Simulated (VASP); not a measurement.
# Li2Se (Fm-3m) in VASP: a series of runs

Li2Se is run at these levels: PBE, r2SCAN; tasks: G0W0 quasiparticle levels.

Everything below comes from runs of VASP 6.6.1. Logs are shortened: lines on timing, memory, paths and dates and some standing lists are left out, and cuts for length are marked.

## Step 1: The cell of the first run

Symmetry: Fm-3m, No. 225, cubic system. Conventional cell: a = 5.987 Å, b = 5.987 Å, c = 5.987 Å, α = 90.00°, β = 90.00°, γ = 90.00°. Within 3.4 Å of Se (site symmetry m-3m) lie 8 Li at 2.59 Å. Within 3.4 Å of Li (site symmetry -43m) lie 4 Se at 2.59 Å and 6 Li at 2.99 Å.

## Step 2: G0W0 quasiparticle levels, PBE

POSCAR

```
Li2Se
1.0
    0.0000000000      2.9935210614      2.9935210614
    2.9935210614      0.0000000000      2.9935210614
    2.9935210614      2.9935210614      0.0000000000
Se Li
1 2
Direct
    0.0000000000      0.0000000000      0.0000000000
    0.2500000000      0.2500000000      0.2500000000
    0.7500000000      0.7500000000      0.7500000000
```

INCAR.step1

```
ALGO = Normal ; EDIFF = 1E-8
ENCUT = 500 ; GGA = PE
ISMEAR = 0 ; LASPH = T
LCHARG = F ; LREAL = F
LWAVE = T ; NELM = 60
PREC = Accurate ; SIGMA = 0.01
```

INCAR.step2

```
ALGO = Exact ; EDIFF = 1E-8
ENCUT = 500 ; GGA = PE
ISMEAR = 0 ; ISTART = 1
LASPH = T ; LCHARG = F
LOPTICS = T ; LREAL = F
LWAVE = T ; NBANDS = 75
NELM = 1 ; PREC = Accurate
SIGMA = 0.01
```

INCAR.step3

```
ALGO = EVGW0 ; EDIFF = 1E-8
ENCUT = 500 ; ENCUTGW = 150.0
GGA = PE ; ISMEAR = 0
ISTART = 1 ; LASPH = T
LCHARG = F ; LREAL = F
LWAVE = F ; NBANDS = 75
NBANDSGW = 12 ; NELMGW = 1
NOMEGA = 96 ; OMEGAMAX = 30
PREC = Accurate ; PRECFOCK = Fast
SIGMA = 0.01
```

KPOINTS

```
k-points
0
Gamma
  4 4 4
```

Potentials or basis: VASP PAW PBE potentials, release 64 (Se_GW, Li_GW).

Started as:

```
$ cat potpaw_PBE.64/Se_GW/POTCAR potpaw_PBE.64/Li_GW/POTCAR > POTCAR
$ cp INCAR.step1 INCAR
$ mpirun -np 1 vasp_std > vasp.out
$ cp INCAR.step2 INCAR
$ mpirun -np 1 vasp_std > vasp.out
$ cp INCAR.step3 INCAR
$ mpirun -np 1 vasp_std > vasp.out
```

OUTCAR:

```text
EDIFF = 1E-8
   ENCUT = 500
   ENCUTGW = 150.0
   GGA = PE
   ISMEAR = 0
   ISTART = 1
   LASPH = T
   LREAL = F
   NELMGW = 1
   PREC = Accurate
   PRECFOCK = Fast

 ion  position               nearest neighbor table
   1  0.000  0.000  0.000-   2 2.59   3 2.59   3 2.59   3 2.59   3 2.59   2 2.59   2 2.59   2 2.59

   2  0.250  0.250  0.250-   1 2.59   1 2.59   1 2.59   1 2.59   3 2.99   3 2.99   3 2.99   3 2.99
                             3 2.99   3 2.99
   3  0.750  0.750  0.750-   1 2.59   1 2.59   1 2.59   1 2.59   2 2.99   2 2.99   2 2.99   2 2.99
                             2 2.99   2 2.99

  LATTYP: Found a face centered cubic cell.
 ALAT       =     5.9870421228

  Lattice vectors:

 A1 = (   0.0000000000,   2.9935210614,   2.9935210614)
 A2 = (   2.9935210614,   0.0000000000,   2.9935210614)
 A3 = (   2.9935210614,   2.9935210614,   0.0000000000)

Analysis of symmetry for initial positions (statically):
=====================================================================
 Subroutine PRICEL returns:
 Original cell was already a primitive cell.

 Routine SETGRP: Setting up the symmetry group for a
 face centered cubic supercell.

 Subroutine GETGRP returns: Found 48 space group operations
 (whereof 48 operations were pure point group operations)
 out of a pool of 48 trial point group operations.

The static configuration has the point symmetry O_h .

Analysis of symmetry for dynamics (positions and initial velocities):
=====================================================================
 Subroutine PRICEL returns:
 Original cell was already a primitive cell.

 Routine SETGRP: Setting up the symmetry group for a
 face centered cubic supercell.

 Subroutine GETGRP returns: Found 48 space group operations
 (whereof 48 operations were pure point group operations)
 out of a pool of 48 trial point group operations.

The dynamic configuration has the point symmetry O_h .

 Subroutine INISYM returns: Found 48 space group operations
 (whereof 48 operations are pure point group operations),
 and found     1 'primitive' translations

[... 80 lines left out ...]
   LREAL  =      F    real-space projection
   EDIFFG = 0.1E-06   stopping-criterion for IOM
   NSW    =      0    number of steps for IOM
   IBRION =     -1    ionic relax: 0-MD 1-quasi-New 2-CG
   NFREE  =      0    steps in history (QN), initial steepest desc. (CG)
   ISIF   =      0    stress and relaxation
   ISYM   =      3    0-nonsym 1-usesym 2-fastsym
   POTIM  = 0.5000    time-step for ionic-motion
   TEBEG  =    0.0;   TEEND  =   0.0 temperature during run
   PSTRESS=    0.0 pullay stress
   NELECT =       8.0000    total number of electrons
   NUPDOWN=      -1.0000    fix difference up-down
   EMIN   =  10.00;   EMAX   =-10.00  energy-range for DOS
   EFERMI =   0.00;   METHOD = LEGACY
   ISMEAR =     0;   SIGMA  =   0.01  broadening in eV -4-tet -1-fermi 0-gaus
   EFERMI_NEDOS =   21; number of points for ismear=-14 and -15
   IALGO  =     38    algorithm
   IMIX   =      4    mixing-type and parameters
     AMIX     =   0.40;   BMIX     =  1.00
     AMIX_MAG =   1.60;   BMIX_MAG =  1.00
  volume/ion in A,a.u.               =      17.88       120.68
  Fermi-wavevector in a.u.,A,eV,Ry     =   0.868119  1.640507 10.253763  0.753630
  Thomas-Fermi vector in A             =   1.986751
   LORBIT       =      0    0 simple, 1 ext, 2 COOP (PROOUT), +10 PAW based schemes
   GGA     = PE    functional components
   LHFCALC =     T    Hartree Fock is set to
   PRECFOCK=fast      Normal, Fast or Accurate (Low or Medium for compatibility)
   ENCUT4O =  -1.0   cutoff for four orbital integrals eV
   NKREDX  =     1    reduce k-point grid by
   NKREDY  =     1    reduce k-point grid by
   NKREDZ  =     1    reduce k-point grid by
   AEXX    =    1.0000 exact exchange contribution
   HFSCREEN=    0.0000 screening length (either q_TF or 0.3 A-1)
   HFSCREENC=   0.0000 screening length for correlation (either q_TF or 0.3 A-1)
   ENCUTFOCK=  -1.0 apply spherical cutoff to Coloumb kernel
   IVDW    =     0    specifies the selected vdW correction
   LEPSILON=     F    determine dielectric tensor
   LRPA    =     F    only Hartree local field effects (RPA)
   LRPAFORCE           =     F    calculate RPA forces
   ENCUTGW             = 150.0    cutoff for response function in eV
   ENCUTGWSOFT         = 120.0    soft cutoff for Coulomb kernel in GW response function in eV
   ENCUTLF             =  -1.0    cutoff for local field effects
   NELMGW              =     1    number of iterations in solving QP/BSE equation
   NELMHF              =     1    number of iterations in the inner HF iteration
   NKREDLFX            =     1    NKREDLFY  =   1   NKREDLFZ  =   1
 non-spin polarized calculation
 Gauss-broadening in eV      SIGMA  =   0.01
  energy-cutoff  :      500.00
  volume of cell :       53.65
 maximum number of plane-waves:      1380
 NGX is ok and might be reduce to    32
  NGX = 18; NGY = 18; NGZ = 18
   NGX = 15   NGY = 15   NGZ = 15
 maximum number of plane-waves:       229
 NGX is ok and might be reduce to    18

 QP shifts <psi_nk| G(iteration)W_0 |psi_nk>: iteration 1
 for sc-GW calculations column KS-energies equals QP-energies in previous step
 and V_xc(KS)=  KS-energies - (<T + V_ion + V_H > + <T+V_H+V_ion>^1  + <V_x>^1)

 k-point   1 :       0.0000    0.0000    0.0000
  band No.  KS-energies  QP-energies   sigma(KS)   V_xc(KS)     V^pw_x(r,r')   Z            occupation Imag(sigma)

      1     -12.0185     -12.8867     -13.5826     -12.3879     -19.7567       0.7267       2.0000       1.4154
      2      -0.5979      -1.5611     -13.0287     -11.7856     -14.6490       0.7747       2.0000       0.0708
      3      -0.5979      -1.5611     -13.0287     -11.7856     -14.6490       0.7747       2.0000       0.0708
      4      -0.5979      -1.5611     -13.0287     -11.7856     -14.6490       0.7747       2.0000       0.0708
      5       2.8091       3.3508      -6.9136      -7.5933      -3.6313       0.7970       0.0000      -0.0824
      6       5.0240       5.7671      -6.7657      -7.7023      -3.3099       0.7933       0.0000      -0.0903
      7       5.0240       5.7671      -6.7657      -7.7023      -3.3099       0.7933       0.0000      -0.0903
      8       5.0240       5.7671      -6.7657      -7.7023      -3.3099       0.7933       0.0000      -0.0903
      9      10.0059      10.6424      -7.6196      -8.4501      -3.4766       0.7665       0.0000      -0.2067
     10      10.0059      10.6424      -7.6196      -8.4501      -3.4766       0.7665       0.0000      -0.2067
     11      10.3568      10.7614      -5.9618      -6.4988      -1.3163       0.7536       0.0000      -0.3272
     12      10.3568      10.7614      -5.9618      -6.4988      -1.3163       0.7536       0.0000      -0.3272
[... 100 lines left out ...]
      1     -11.5204     -12.2039     -13.7605     -12.8534     -19.9017       0.7535       2.0000       1.3291
      2      -2.5207      -3.6818     -11.9108     -10.3642     -14.0021       0.7507       2.0000       0.1037
      3      -2.5207      -3.6818     -11.9108     -10.3642     -14.0021       0.7507       2.0000       0.1037
      4      -2.3752      -3.4661     -11.5396     -10.0996     -13.4564       0.7575       2.0000       0.0954
      5       4.5621       4.9859      -7.4247      -7.9623      -4.1198       0.7884       0.0000      -0.0938
      6       5.8022       6.4978      -6.6129      -7.5034      -2.7511       0.7811       0.0000      -0.1163
      7       7.4564       8.1630      -7.3439      -8.2616      -3.4462       0.7701       0.0000      -0.1290
      8       7.4564       8.1630      -7.3439      -8.2616      -3.4462       0.7701       0.0000      -0.1290
      9      10.5367      11.1979      -7.7323      -8.6356      -2.9352       0.7320       0.0000      -0.3322
     10      10.5367      11.1979      -7.7323      -8.6356      -2.9352       0.7320       0.0000      -0.3322
     11      11.4440      12.3963      -7.5998      -8.8543      -3.1289       0.7591       0.0000      -0.2632
     12      13.2093      14.0591      -7.9311      -9.0181      -3.2563       0.7818       0.0000      -0.4638
```

OUTCAR.step2:

```text
EDIFF = 1E-8
   ENCUT = 500
   GGA = PE
   ISMEAR = 0
[... 696 lines left out ...]
  --------------------------------------------------------------------------------------------------------------
     0.00000     5.09072     5.09072     5.09072     0.00000     0.00000    -0.00000
     0.95849     5.20603     5.20603     5.20603     0.00000     0.00000    -0.00000
     1.91698     5.61806     5.61806     5.61806     0.00000     0.00000    -0.00000
     2.87548     6.73430     6.73430     6.73430     0.00000     0.00000    -0.00000
     3.83397     7.44545     7.44545     7.44545     0.00000     0.00000    -0.00000
     4.79246    11.89547    11.89547    11.89547     0.00000     0.00000    -0.00000
[... 92 lines left out ...]
    93.93219     0.97574     0.97574     0.97574    -0.00000    -0.00000     0.00000
    94.89068     0.97624     0.97624     0.97624    -0.00000    -0.00000     0.00000
```

Wall time 81 s (1 thread of Intel Xeon 6975P-C (Granite Rapids), shared host); peak memory 0.55 GiB.

What came out:

```
Quasiparticle gap                                   : 4.31 eV
Least direct quasiparticle gap                      : 4.91 eV
Band gap of the starting levels on the mesh         : 2.96 eV
Least direct gap of the starting levels on the mesh : 3.41 eV
```

Caveat: the k points lie up to 0.45 Å⁻¹ apart; bands, screening cutoff and mesh are small and nothing is extrapolated, so the quasiparticle values aren't converged; the structure was generated, so it needn't be the stable form of Li2Se.

(Part 1 of 2 ends here.)
